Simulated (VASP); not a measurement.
# C (Fd-3m) in VASP: further runs

Runs on C. Level: LDA. Tasks: vibrations by perturbation theory.

Program: VASP 6.6.1. These are calculated values, not measurements. Logs are shortened: lines on timing, memory, paths and dates and some standing lists are left out, and cuts for length are marked.

**1. The cell of the first run**

The structure is cubic, space group Fd-3m (No. 227). The conventional cell has a = 3.532 Å, b = 3.532 Å, c = 3.532 Å, α = 90.00°, β = 90.00°, γ = 90.00°. Within 2.0 Å of C (site symmetry -43m) lie 4 C at 1.53 Å.

**2. Vibrations by perturbation theory, LDA**

Contents of INCAR:

```
PREC = Accurate
ENCUT = 600
EDIFF = 1E-8
ISMEAR = 0
SIGMA = 0.01
LREAL = F
LASPH = T
NELM = 120
ALGO = Normal
ISIF = 2
LWAVE = F
LCHARG = T
NBANDS = 11
IBRION = 8
NSW = 1
GGA_COMPAT = F
```

Contents of KPOINTS:

```
Automatic mesh
0
Gamma
  12 12 12
```

Contents of POSCAR:

```
C
1.0
    0.0000000000      1.7658688059      1.7658688059
    1.7658688059      0.0000000000      1.7658688059
    1.7658688059      1.7658688059      0.0000000000
C
2
Direct
    0.0000000000      0.0000000000      0.0000000000
    0.2500000000      0.2500000000      0.2500000000
```

Potentials or basis: VASP PAW LDA potentials, release 64 (C).

Launch:

```bash
$ cat potpaw_LDA.64/C/POTCAR > POTCAR
$ mpirun -np 1 vasp_std > vasp.out
```

OUTCAR:

```text
PREC = Accurate
   ENCUT = 600
   EDIFF = 1E-8
   ISMEAR = 0
   LREAL = F
   LASPH = T
   NELM = 120
   ISIF = 2
   IBRION = 8
   NSW = 1

 ion  position               nearest neighbor table
   1  0.000  0.000  0.000-   2 1.53   2 1.53   2 1.53   2 1.53
   2  0.250  0.250  0.250-   1 1.53   1 1.53   1 1.53   1 1.53

  LATTYP: Found a face centered cubic cell.
 ALAT       =     3.5317376118

  Lattice vectors:

 A1 = (   0.0000000000,   1.7658688059,   1.7658688059)
 A2 = (   1.7658688059,   0.0000000000,   1.7658688059)
 A3 = (   1.7658688059,   1.7658688059,   0.0000000000)

Analysis of symmetry for initial positions (statically):
=====================================================================
 Subroutine PRICEL returns:
 Original cell was already a primitive cell.

 Routine SETGRP: Setting up the symmetry group for a
 face centered cubic supercell.

 Subroutine GETGRP returns: Found 48 space group operations
 (whereof 24 operations were pure point group operations)
 out of a pool of 48 trial point group operations.

The static configuration has the point symmetry T_d .
 The point group associated with its full space group is O_h .

Analysis of symmetry for dynamics (positions and initial velocities):
=====================================================================
 Subroutine PRICEL returns:
 Original cell was already a primitive cell.

 Routine SETGRP: Setting up the symmetry group for a
 face centered cubic supercell.

 Subroutine GETGRP returns: Found 48 space group operations
 (whereof 24 operations were pure point group operations)
 out of a pool of 48 trial point group operations.

The dynamic configuration has the point symmetry T_d .
 The point group associated with its full space group is O_h .

 Subroutine INISYM returns: Found 48 space group operations
 (whereof 24 operations are pure point group operations),
 and found     1 'primitive' translations

----------------------------------------------------------------------------------------

                                     Primitive cell

  volume of cell :      11.0130

  direct lattice vectors                    reciprocal lattice vectors
     0.000000000  1.765868806  1.765868806    -0.283146742  0.283146742  0.283146742
     1.765868806  0.000000000  1.765868806     0.283146742 -0.283146742  0.283146742
     1.765868806  1.765868806  0.000000000     0.283146742  0.283146742 -0.283146742

  length of vectors
     2.497315615  2.497315615  2.497315615     0.490424544  0.490424544  0.490424544

  position of ions in fractional coordinates (direct lattice)
     0.000000000  0.000000000  0.000000000
     0.250000000  0.250000000  0.250000000

  ion indices of the primitive-cell ions
   primitive index   ion index
                 1           1
                 2           2

----------------------------------------------------------------------------------------

 KPOINTS: Automatic mesh

Automatic generation of k-mesh.
 Grid dimensions read from file:
 generate k-points for:   12   12   12

 Generating k-lattice:

  Cartesian coordinates                     Fractional coordinates (reciprocal lattice)
    -0.023595562  0.023595562  0.023595562     0.083333333  0.000000000  0.000000000
     0.023595562 -0.023595562  0.023595562     0.000000000  0.083333333  0.000000000
     0.023595562  0.023595562 -0.023595562     0.000000000  0.000000000  0.083333333

  Length of vectors
     0.040868712  0.040868712  0.040868712

  Shift w.r.t. Gamma in fractional coordinates (k-lattice)
     0.000000000  0.000000000  0.000000000

 Subroutine IBZKPT returns following result:
[... 76 lines left out ...]
   AEXX    =    0.0000 exact exchange contribution
   IVDW    =     0    specifies the selected vdW correction
   LEPSILON=     F    determine dielectric tensor
   LRPA    =     F    only Hartree local field effects (RPA)
 non-spin polarized calculation
 Gauss-broadening in eV      SIGMA  =   0.01
  energy-cutoff  :      600.00
  volume of cell :       11.01
 maximum number of plane-waves:       380
   NGX =  9   NGY =  9   NGZ =  9

--------------------------------------- Ionic step        1  -------------------------------------------

 number of electron       7.9999998 magnetization

 Free energy of the ion-electron system (eV)
  ---------------------------------------------------
  ext. energy  EPLUGINS =         0.00000000
  ---------------------------------------------------
  free energy    TOTEN  =       -20.25207207 eV

  energy without entropy =      -20.25207207  energy(sigma->0) =      -20.25207207

 E-fermi :  10.2275     XC(G=0): -13.6432

 val. band max:       10.1595996144   @ k =   0.0000   0.0000   0.0000
 cond. band min:      14.3570322407   @ k =   0.3333   0.3333   0.0000
 fundamental gap:      4.1974326264
 Fermi energy:        10.2274669597

 k-point     1 :       0.0000    0.0000    0.0000
  band No.  band energies     occupation
      1     -11.5564      2.00000
      2      10.1596      2.00000
      3      10.1596      2.00000
      4      10.1596      2.00000
      5      15.7858      0.00000
      6      15.7858      0.00000
      7      15.7858      0.00000
      8      24.3973      0.00000
      9      29.5566      0.00000
     10      37.1246      0.00000
     11      37.1246      0.00000
[... 309 lines left out ...]
 k-point    24 :      -0.4167    0.1667    0.0000
  band No.  band energies     occupation
      1      -5.1620      2.00000
      2      -2.6247      2.00000
      3       4.6044      2.00000
      4       6.4791      2.00000
      5      17.7560      0.00000
      6      20.4974      0.00000
      7      21.8064      0.00000
      8      25.7573      0.00000
      9      29.6623      0.00000
     10      34.5512      0.00000
     11      34.9735      0.00000

 [... further k-points ...]

------------------------ aborting loop because EDIFF is reached ----------------------------------------

  FORCE on cell =-STRESS in cart. coord.  units (eV):
  Direction    XX          YY          ZZ          XY          YZ          ZX
  --------------------------------------------------------------------------------------
  -------------------------------------------------------------------------------------
  Total        0.0573194      0.0573194      0.0573194     -0.0000000     -0.0000000      0.0000000
  in kB        8.3388718      8.3388718      8.3388718     -0.0000000     -0.0000000      0.0000000
  external PRESSURE =       8.3388718 kB  Pullay stress =       0.0000000 kB

 VOLUME and BASIS-vectors are now :
 -----------------------------------------------------------------------------
  energy-cutoff  :      600.00
  volume of cell :       11.01
      direct lattice vectors                 reciprocal lattice vectors
     0.000000000  1.765868806  1.765868806    -0.283146742  0.283146742  0.283146742
     1.765868806  0.000000000  1.765868806     0.283146742 -0.283146742  0.283146742
     1.765868806  1.765868806  0.000000000     0.283146742  0.283146742 -0.283146742

 POSITION                                       TOTAL-FORCE (eV/Angst)
 -----------------------------------------------------------------------------------
      0.00000      0.00000      0.00000         0.000000      0.000000      0.000000
      0.88293      0.88293      0.88293        -0.000000     -0.000000     -0.000000
 -----------------------------------------------------------------------------------
    total drift:                                0.000000      0.000000      0.000000

  FREE ENERGIE OF THE ION-ELECTRON SYSTEM (eV)
  ---------------------------------------------------
  free  energy   TOTEN  =       -20.2520720719 eV

  energy  without entropy=      -20.2520720719  energy(sigma->0) =      -20.25207207

[... ionic steps 2 to 3 ...]

--------------------------------------- Ionic step        4  -------------------------------------------

 Free energy of the ion-electron system (eV)
  ---------------------------------------------------
  ---------------------------------------------------
  free energy    TOTEN  =        -0.11151940 eV

  energy without entropy =       -0.11151940

------------------------ aborting loop because EDIFF is reached ----------------------------------------

 INTERNAL STRAIN TENSOR  FOR ION    1  DIRECTION 1   (eV/Angst):
 -----------------------------------------------------------------------------
     0.00516  0.00000  0.00000
     0.00000 -0.00209  4.21244
     0.00000  4.21244 -0.00209

 INTERNAL STRAIN TENSOR FOR ION    2 for displacements in x,y,z  (eV/Angst):
          X           Y           Z          XY          YZ          ZX
  --------------------------------------------------------------------------------
  x     0.00000    -0.00000    -0.00000     0.00000    -4.21244     0.00000
  y     0.00000    -0.00000     0.00000     0.00000     0.00000    -4.21244
  z    -0.00000    -0.00000     0.00000    -4.21244     0.00000     0.00000

 SECOND DERIVATIVES (NOT SYMMETRIZED)
 ------------------------------------
               1X          1Y          1Z          2X          2Y          2Z
  1X   -38.863807    0.000000    0.000000   38.863807    0.000000    0.000000
  1Y     0.000000  -38.863807    0.000000    0.000000   38.863807    0.000000
  1Z     0.000000    0.000000  -38.863807    0.000000    0.000000   38.863807
  2X    38.863807    0.000000    0.000000  -38.863807    0.000000    0.000000
  2Y     0.000000   38.863807    0.000000    0.000000  -38.863807    0.000000
  2Z     0.000000    0.000000   38.863807    0.000000    0.000000  -38.863807

 Eigenvectors and eigenvalues of the dynamical matrix
 ----------------------------------------------------

   1 f  =   39.769379 THz   249.878379 2PiTHz 1326.563698 cm-1   164.472863 meV
             X         Y         Z           dx          dy          dz
      0.000000  0.000000  0.000000     0.000000   -0.707107    0.000000
      0.882934  0.882934  0.882934     0.000000    0.707107    0.000000
[... 21 lines left out ...]
   6 f  =    0.000000 THz     0.000000 2PiTHz    0.000000 cm-1     0.000000 meV
             X         Y         Z           dx          dy          dz
      0.000000  0.000000  0.000000     0.000000    0.000000    0.707107
      0.882934  0.882934  0.882934     0.000000    0.000000    0.707107

--------------------------------------------------------------------------------------------------------

 ELASTIC MODULI CONTR FROM IONIC RELAXATION (kBar)
 Direction    XX          YY          ZZ          XY          YZ          ZX
 --------------------------------------------------------------------------------
 XX          -0.0000      0.0000      0.0000     -0.0000      0.0000      0.0000
 YY           0.0000     -0.0000      0.0000     -0.0000     -0.0000     -0.0000
 ZZ           0.0000      0.0000     -0.0000      0.0000     -0.0000      0.0000
 XY          -0.0000     -0.0000      0.0000    -66.4242      0.0000      0.0000
 YZ           0.0000     -0.0000     -0.0000      0.0000    -66.4242      0.0000
 ZX           0.0000     -0.0000      0.0000      0.0000      0.0000    -66.4242
 --------------------------------------------------------------------------------
```

Wall time 46 s (1 thread of Intel Xeon 8481C, shared host); peak memory 0.18 GiB.

What came out:

- Highest phonon frequency at Γ: 1327 cm⁻¹

Phonon frequencies in cm⁻¹ (negative: imaginary):
| q point | frequencies |
| --- | --- |
| (0.000, 0.000, 0.000) | 0 0 0 1327 1327 1327 |

(Continued in part 2 of 2.)
